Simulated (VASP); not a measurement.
# B2AsH2 (Fmmm) in VASP: further runs

The runs below take B2AsH2 through single point, relaxation of cell and atoms, with PBE.

All numbers are computed with VASP 6.6.1; they aren't measurements. Logs are shortened: lines on timing, memory, paths and dates and some standing lists are left out, and cuts for length are marked.

## 1. The cell of the first run

Symmetry: Fmmm, No. 69, orthorhombic system. Conventional cell: a = 4.504 Å, b = 4.554 Å, c = 10.038 Å, α = 90.00°, β = 90.00°, γ = 90.00°. B (site symmetry 222) has 4 H at 1.95 Å and 4 B at 2.25 to 2.28 Å within 2.6 Å. H (site symmetry mm2) has 4 B at 1.95 Å and 4 As at 2.65 to 2.67 Å and 1 H at 2.79 Å within 2.8 Å. As (site symmetry mmm) has 10 H at 2.65 to 3.63 Å and 8 B at 2.98 Å and 4 As at 3.20 Å within 3.7 Å.

The cell was generated, and may not be a known phase.

## 2. Single point, PBE

Input file INCAR:

```
SYSTEM = B2AsH2
PREC = Accurate
ENCUT = 520
EDIFF = 1E-6
ISMEAR = 0
SIGMA = 0.1
LREAL = .False.
LASPH = .True.
NELM = 60
ALGO = Normal
ISIF = 2
LWAVE = .False.
LCHARG = .False.
GGA = PE
NBANDS = 14
```

Input file KPOINTS:

```
regular mesh
0
Gamma
  6 6 6
  0 0 0
```

Input file POSCAR:

```
B2AsH2
1.0
    0.0000000000      2.2767586600      5.0187625900
    2.2519433800      0.0000000000      5.0187625900
    2.2519433800      2.2767586600      0.0000000000
B H As
2 2 1
Direct
    0.7500000000      0.7500000000      0.7500000000
    0.2500000000      0.2500000000      0.2500000000
    0.3612000000      0.3612000000      0.6388000000
    0.6388000000      0.6388000000      0.3612000000
    0.0000000000      0.0000000000      0.0000000000
```

Potentials or basis: VASP PAW PBE potentials, release 64 (B, H, As).

On the command line:

```
> cat potpaw_PBE.64/B/POTCAR potpaw_PBE.64/H/POTCAR potpaw_PBE.64/As/POTCAR > POTCAR
> mpirun -np 1 vasp_std > vasp.out
```

OUTCAR:

```text
SYSTEM = B2AsH2
   PREC = Accurate
   ENCUT = 520
   EDIFF = 1E-6
   ISMEAR = 0
   LREAL = .False.
   LASPH = .True.
   NELM = 60
   ISIF = 2
   GGA = PE

 ion  position               nearest neighbor table
   1  0.750  0.750  0.750-
   2  0.250  0.250  0.250-
   3  0.361  0.361  0.639-
   4  0.639  0.639  0.361-
   5  0.000  0.000  0.000-

  LATTYP: Found a face centered orthorhombic cell.
 ALAT       =     4.5038867600
 B/A-ratio  =     1.0110194955
 C/A-ratio  =     2.2286362235

  Lattice vectors:

 A1 = (   0.0000000000,   2.2767586600,   5.0187625900)
 A2 = (   2.2519433800,   0.0000000000,   5.0187625900)
 A3 = (   2.2519433800,   2.2767586600,   0.0000000000)

Analysis of symmetry for initial positions (statically):
=====================================================================
 Subroutine PRICEL returns:
 Original cell was already a primitive cell.

 Routine SETGRP: Setting up the symmetry group for a
 face centered orthorhombic supercell.

 Subroutine GETGRP returns: Found  8 space group operations
 (whereof  8 operations were pure point group operations)
 out of a pool of  8 trial point group operations.

The static configuration has the point symmetry D_2h.

Analysis of symmetry for dynamics (positions and initial velocities):
=====================================================================
 Subroutine PRICEL returns:
 Original cell was already a primitive cell.

 Routine SETGRP: Setting up the symmetry group for a
 face centered orthorhombic supercell.

 Subroutine GETGRP returns: Found  8 space group operations
 (whereof  8 operations were pure point group operations)
 out of a pool of  8 trial point group operations.

The dynamic configuration has the point symmetry D_2h.

 Subroutine INISYM returns: Found  8 space group operations
 (whereof  8 operations are pure point group operations),
 and found     1 'primitive' translations

----------------------------------------------------------------------------------------

                                     Primitive cell

  volume of cell :      51.4637

  direct lattice vectors                    reciprocal lattice vectors
     0.000000000  2.276758660  5.018762590    -0.222030449  0.219610453  0.099626151
     2.251943380  0.000000000  5.018762590     0.222030449 -0.219610453  0.099626151
     2.251943380  2.276758660  0.000000000     0.222030449  0.219610453 -0.099626151

  length of vectors
     5.511044178  5.500838747  3.202323997     0.327798171  0.327798171  0.327798171

  position of ions in fractional coordinates (direct lattice)
     0.750000000  0.750000000  0.750000000
     0.250000000  0.250000000  0.250000000
     0.361200000  0.361200000  0.638800000
     0.638800000  0.638800000  0.361200000
     0.000000000  0.000000000  0.000000000

  ion indices of the primitive-cell ions
   primitive index   ion index
                 1           1
                 2           2
                 3           3
                 4           4
                 5           5

----------------------------------------------------------------------------------------

 KPOINTS: regular mesh

Automatic generation of k-mesh.
 Grid dimensions read from file:
 generate k-points for:    6    6    6

 Generating k-lattice:

  Cartesian coordinates                     Fractional coordinates (reciprocal lattice)
    -0.037005075  0.036601742  0.016604359     0.166666667  0.000000000 -0.000000000
     0.037005075 -0.036601742  0.016604359     0.000000000  0.166666667  0.000000000
     0.037005075  0.036601742 -0.016604359    -0.000000000  0.000000000  0.166666667

  Length of vectors
     0.054633029  0.054633029  0.054633029

  Shift w.r.t. Gamma in fractional coordinates (k-lattice)
     0.000000000  0.000000000  0.000000000

 Subroutine IBZKPT returns following result:
 ===========================================

 Found     46 irreducible k-points:

 Following reciprocal coordinates:
            Coordinates               Weight
  0.000000  0.000000  0.000000      1.000000
  0.166667 -0.000000 -0.000000      8.000000
  0.333333 -0.000000 -0.000000      8.000000
  0.500000 -0.000000 -0.000000      4.000000
  0.166667  0.166667  0.000000      2.000000
  0.333333  0.166667  0.000000      8.000000
[... 16 lines left out ...]
 -0.166667  0.166667  0.166667      8.000000
  0.500000  0.333333  0.166667      4.000000
 [... further k-points ...]
   k-points           NKPTS =     46   k-points in BZ     NKDIM =     46   number of bands    NBANDS=     14
   number of dos      NEDOS =    301   number of ions     NIONS =      5
   total plane-waves  NPLWV =  42336
   dimension x,y,z NGX =    42 NGY =   42 NGZ =   24
   dimension x,y,z NGXF=    84 NGYF=   84 NGZF=   48
   ions per type =               2   2   1
   NGX,Y,Z   is equivalent  to a cutoff of  12.67, 12.69, 12.46 a.u.
   NGXF,Y,Z  is equivalent  to a cutoff of  25.34, 25.39, 24.92 a.u.
 SYSTEM =  B2AsH2
   PREC   = accura    normal or accurate (medium, high low for compatibility)
   ISTART =      0    job   : 0-new  1-cont  2-samecut
   ICHARG =      2    charge: 1-file 2-atom 10-const
   ISPIN  =      1    spin polarized calculation?
   LNONCOLLINEAR =      F non collinear calculations
   LSORBIT =      F    spin-orbit coupling
   LASPH  =      T    aspherical Exc in radial PAW
   ENCUT  =  520.0 eV  38.22 Ry    6.18 a.u.  10.25 10.23  5.95*2*pi/ulx,y,z
   NELM   =     60;   NELMIN=  2; NELMDL= -5     # of ELM steps
   EDIFF  = 0.1E-05   stopping-criterion for ELM
   LREAL  =      F    real-space projection
[... 7 lines left out ...]
   TEBEG  =    0.0;   TEEND  =   0.0 temperature during run
   PSTRESS=    0.0 pullay stress
   NELECT =      13.0000    total number of electrons
   NUPDOWN=      -1.0000    fix difference up-down
   EMIN   =  10.00;   EMAX   =-10.00  energy-range for DOS
   EFERMI =   0.00;   METHOD = LEGACY
   ISMEAR =     0;   SIGMA  =   0.10  broadening in eV -4-tet -1-fermi 0-gaus
   EFERMI_NEDOS =   21; number of points for ismear=-14 and -15
   IALGO  =     38    algorithm
   IMIX   =      4    mixing-type and parameters
     AMIX     =   0.40;   BMIX     =  1.00
     AMIX_MAG =   1.60;   BMIX_MAG =  1.00
  volume/ion in A,a.u.               =      10.29        69.46
  Fermi-wavevector in a.u.,A,eV,Ry     =   1.034877  1.955635 14.571449  1.070971
  Thomas-Fermi vector in A             =   2.169194
   LORBIT       =      0    0 simple, 1 ext, 2 COOP (PROOUT), +10 PAW based schemes
   GGA     = PE    functional components
   LHFCALC =     F    Hartree Fock is set to
   AEXX    =    0.0000 exact exchange contribution
   IVDW    =     0    specifies the selected vdW correction
   LEPSILON=     F    determine dielectric tensor
   LRPA    =     F    only Hartree local field effects (RPA)
 non-spin polarized calculation
 Gauss-broadening in eV      SIGMA  =   0.10
  energy-cutoff  :      520.00
  volume of cell :       51.46
 maximum number of plane-waves:      1404
 NGX is ok and might be reduce to    42

 number of electron      13.0000001 magnetization

 Free energy of the ion-electron system (eV)
  ---------------------------------------------------
  ext. energy  EPLUGINS =         0.00000000
  ---------------------------------------------------
  free energy    TOTEN  =       -17.21189847 eV

  energy without entropy =      -17.20329953  energy(sigma->0) =      -17.20759900

 E-fermi :   3.8684     XC(G=0): -10.2920

 val. band max:        3.8566064870   @ k =   0.5000   0.1667  -0.0000
 cond. band min:       3.9000566802   @ k =  -0.1667   0.1667   0.1667
 fundamental gap:      0.0434501932
 Fermi energy:         3.8683567619

 k-point     1 :       0.0000    0.0000    0.0000
  band No.  band energies     occupation
      1      -9.5126      2.00000
      2      -5.1503      2.00000
      3      -3.2200      2.00000
      4       2.9873      2.00000
      5       3.1415      2.00000
      6       4.9752      0.00000
      7       5.6302      0.00000
      8       5.6414      0.00000
      9       5.6833      0.00000
     10       5.7911      0.00000
     11       7.6956      0.00000
     12       9.9326      0.00000
     13      12.1798      0.00000
     14      12.5692      0.00000

 k-point     2 :       0.1667   -0.0000   -0.0000
  band No.  band energies     occupation
      1      -9.1318      2.00000
      2      -5.1742      2.00000
      3      -2.6095      2.00000
      4       0.6718      2.00000
      5       2.6675      2.00000
      6       3.3995      2.00000
      7       5.4990      0.00000
      8       5.9534      0.00000
      9       6.8671      0.00000
     10       7.4456      0.00000
     11       8.3688      0.00000
     12       9.9972      0.00000
     13      10.9862      0.00000
     14      11.7933      0.00000

 k-point     3 :       0.3333   -0.0000   -0.0000
  band No.  band energies     occupation
      1      -8.0460      2.00000
      2      -5.0184      2.00000
      3      -2.8873      2.00000
      4      -0.7249      2.00000
      5       0.6915      2.00000
      6       4.3910      0.00000
      7       5.3659      0.00000
      8       6.3634      0.00000
      9       6.6126      0.00000
     10       7.9411      0.00000
     11       8.4901      0.00000
     12       8.6364      0.00000
     13      10.2829      0.00000
     14      10.7318      0.00000
[... 324 lines left out ...]
 k-point    23 :      -0.1667    0.1667    0.1667
  band No.  band energies     occupation
      1      -7.7949      2.00000
      2      -4.4213      2.00000
      3      -2.4485      2.00000
      4      -0.7517      2.00000
      5       0.5044      2.00000
      6       2.0310      2.00000
      7       3.9001      0.65393
      8       5.2298      0.00000
      9       6.9284      0.00000
     10       7.8387      0.00000
     11       8.9439      0.00000
     12       9.5730      0.00000
     13      10.3278      0.00000
     14      12.2842      0.00000

 k-point    24 :       0.5000    0.3333    0.1667
  band No.  band energies     occupation
      1      -8.3046      2.00000
      2      -6.4655      2.00000
      3      -1.2063      2.00000
      4       1.0413      2.00000
      5       1.6104      2.00000
      6       4.0350      0.01846
      7       4.4982      0.00000
      8       5.4109      0.00000
      9       6.6137      0.00000
     10       7.4967      0.00000
     11       8.2538      0.00000
     12       8.7885      0.00000
     13       9.0391      0.00000
     14      13.0261      0.00000

 [... further k-points ...]

------------------------ aborting loop because EDIFF is reached ----------------------------------------

  FORCE on cell =-STRESS in cart. coord.  units (eV):
  Direction    XX          YY          ZZ          XY          YZ          ZX
  --------------------------------------------------------------------------------------
  -------------------------------------------------------------------------------------
  Total       -8.3057621     -7.9823226     -5.4956045     -0.0000000      0.0000000      0.0000000
  in kB     -258.5764441   -248.5070673   -171.0901230     -0.0000000      0.0000000      0.0000000
  external PRESSURE =    -226.0578781 kB  Pullay stress =       0.0000000 kB

 VOLUME and BASIS-vectors are now :
 -----------------------------------------------------------------------------
  energy-cutoff  :      520.00
  volume of cell :       51.46
      direct lattice vectors                 reciprocal lattice vectors
     0.000000000  2.276758660  5.018762590    -0.222030449  0.219610453  0.099626151
     2.251943380  0.000000000  5.018762590     0.222030449 -0.219610453  0.099626151
     2.251943380  2.276758660  0.000000000     0.222030449  0.219610453 -0.099626151

 POSITION                                       TOTAL-FORCE (eV/Angst)
 -----------------------------------------------------------------------------------
      3.37792      3.41514      7.52814         0.000000      0.000000     -0.000000
      1.12597      1.13838      2.50938        -0.000000     -0.000000     -0.000000
      2.25194      2.27676      3.62555         0.000000      0.000000     -1.103207
      2.25194      2.27676      6.41197         0.000000      0.000000      1.103207
      0.00000      0.00000      0.00000         0.000000      0.000000     -0.000000
 -----------------------------------------------------------------------------------
    total drift:                                0.000000      0.000000     -0.000000

  FREE ENERGIE OF THE ION-ELECTRON SYSTEM (eV)
  ---------------------------------------------------
  free  energy   TOTEN  =       -17.2118984660 eV

  energy  without entropy=      -17.2032995286  energy(sigma->0) =      -17.20759900
```

Wall time 68 s (1 thread of Intel Xeon 8259CL, shared host); peak memory 0.21 GiB.

Results:

* Free energy: -17.2119 eV
* Pressure: -22.6 GPa
* Largest force: 1.103 eV/Å
* Band gap on the k mesh: zero (an odd number of electrons rules out a gap without spin polarisation)

Forces in eV/Å, atoms in the order of the input:
```
B    0.000  0.000  0.000
B    0.000  0.000  0.000
H    0.000  0.000 -1.103
H    0.000  0.000  1.103
As   0.000  0.000  0.000
```

Caveat: the stress differs along the axes, from -26 to -17 GPa; an odd number of electrons without spin polarisation forces a metal; a magnetic or distorted state may lie lower.

(Continued in part 2 of 2.)

The gap in the log of VASP goes by the Fermi energy; the results here count the filled bands.